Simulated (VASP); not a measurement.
A run of VASP 6.6.1 is set up as follows.

Contents of INCAR:

```
  PREC = Accurate
  ENCUT = 520
  EDIFF = 1E-6
  ISMEAR = 0
  SIGMA = 0.05
  LREAL = False
  LASPH = True
  NELM = 80
  ALGO = Normal
  ISIF = 2
  LWAVE = False
  LCHARG = True
  GGA = PE
  LELF = True
  LVHAR = True
  NBANDS = 18
```

File KPOINTS:

```
regular mesh
0
Gamma
  10 10 8
```

The input POSCAR:

```
CuSb2
1.0
    4.0319689635      0.0000000000      0.0000000000
   -2.0159844818      3.4917875497      0.0000000000
    0.0000000000      0.0000000000      4.9605841529
Cu Sb
1 2
Direct
    0.0049603556      0.0000000000      0.0000000000
    0.3333333333      0.6666666667      0.2588614725
    0.6666666667      0.3333333333      0.7411385275
```

Potentials or basis: VASP PAW PBE potentials, release 64 (Cu, Sb).

The run is started by

```console
$ cat potpaw_PBE.64/Cu/POTCAR potpaw_PBE.64/Sb/POTCAR > POTCAR
$ mpirun -np 1 vasp_std > vasp.out
```

Problem. Estimate the largest force.

Solution. 0.123 eV/Å.

Problem. Predict the pressure.

Solution. -0.1 GPa.

Forces on the atoms (eV/Å):
```
Cu  -0.123  0.000  0.000
Sb   0.062 -0.002  0.026
Sb   0.062  0.002 -0.026
```

Caveat: the cell differs from its parent crystal (atom 1 (Cu) moved 0.02 Å along x).

A run of the PBE single point behind this (3 atoms in its input) took 2.7 min on one MPI rank of Intel Xeon 6975P-C (Granite Rapids). The host was shared, so the time is rough.
